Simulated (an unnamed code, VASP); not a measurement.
## Ru2Pt in VASP and in the unnamed code

```
CELL_PARAMETERS angstrom
2.72855 -0.00007 0.00019
-0.00012 4.72204 0.00134
0.00046 0.00194 6.72621
ATOMIC_POSITIONS crystal
Ru 0.99999 0.33370 0.34671
Ru 0.49999 0.83355 0.34668
Ru 0.50002 0.16639 0.65331
Ru 0.00000 0.66638 0.65331
Pt 0.00001 0.00000 0.00000
Pt 0.49998 0.49998 0.99999
```

Change from the starting cell: cell x2, atoms moved at random (sigma 0.15 Å) and cell strained at random (1.5 %), then relaxed without symmetry.

Alike in both runs: functional PBE; k mesh 8 × 6 × 4; occupations gaussian, width 0.2 eV; no spin polarisation.

The unnamed code relaxed the structure, and its values are those at the end. VASP's run is a single point on that final structure, the one shown.

|  | VASP | unnamed code |
| --- | --- | --- |
| version | VASP 6.6.1 | unnamed code |
| potentials or method | VASP PAW PBE potentials, release 64 (Ru_pv, Pt) | scalar-relativistic, plane waves, PAW |
| plane-wave cutoff (eV) | 500 | 420 |
| valence electrons in the cell | 76 | 100 |

|  | VASP | unnamed code | unnamed code less VASP |
| --- | --- | --- | --- |
| gap on the k mesh at the Fermi level (eV) | none | none | - |
| pressure (GPa) | -0.2 | 0.0 | +0.20 |
| rms of the force components (eV/Å) | 0.016 | 0.008 | -0.0076 |

A gap of «none» marks a metal or a gap that the smearing closes. VASP's potentials hold 76 valence electrons a cell and the unnamed code's 100, so a difference there can come from the potentials and not from the codes.

Neither program's run includes spin-orbit coupling.

Time and hardware:

|  | VASP | unnamed code |
| --- | --- | --- |
| wall time | not given | 213 s |
| run on | 1 core | 1 thread |
| processor | virtual AMD Turin | Intel Xeon Platinum 8488C (Sapphire Rapids) |
| launch command | `mpirun -np 1 vasp_std > vasp.out` | `dft run input.yaml --threads 1 --pin off --max-ram 2560MiB --backend cpu --events-out ev --progress --plain --runs-dir out` |

Each run was timed once on a shared host, so it is rough. The unnamed code's time covers its whole relaxation, of 6 steps. The unnamed code was a development build. These times show the scale of the cost.
